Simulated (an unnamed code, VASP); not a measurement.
# Fe: VASP beside the unnamed code

```
Fe
1.0
     0.00000    1.68749    1.68749
     1.68749    0.00000    1.68749
     1.68749    1.68749    0.00000
Fe
1
Cartesian
  0.0000 0.0000 0.0000
```

Alike in both runs: task single point; functional LDA; k mesh 18 × 18 × 18; occupations fermi-dirac, width 0.1 eV; no spin polarisation.

|  | VASP | unnamed code |
| --- | --- | --- |
| version | VASP 6.6.1 | unnamed code |
| potentials or method | VASP PAW LDA potentials, release 64 (Fe), cutoff 520 eV | plane waves (420 eV) with PAW, scalar-relativistic |
| valence electrons in the cell | 8 | 16 |

```tsv
	VASP	unnamed code	unnamed code less VASP
pressure (GPa)	-0.2	0.1	+0.26
```

LDA's correlation is that of Perdew and Zunger in VASP and of Perdew and Wang (1992) in the unnamed code. VASP's potentials hold 8 valence electrons a cell and the unnamed code's 16, so a difference there can come from the potentials and not from the codes.

How long it took:

|  | VASP | unnamed code |
| --- | --- | --- |
| wall time | not given | 0.76 s |
| run on | 1 core | 2 threads |
| processor | AMD EPYC 7R13 | Arm Neoverse V2 |
| launch command | `mpirun -np 1 vasp_std > vasp.out` | not recorded |

Each run was timed once on a host shared with other jobs, which can slow it. A time includes anything else that the run computed. The unnamed code was a development build.
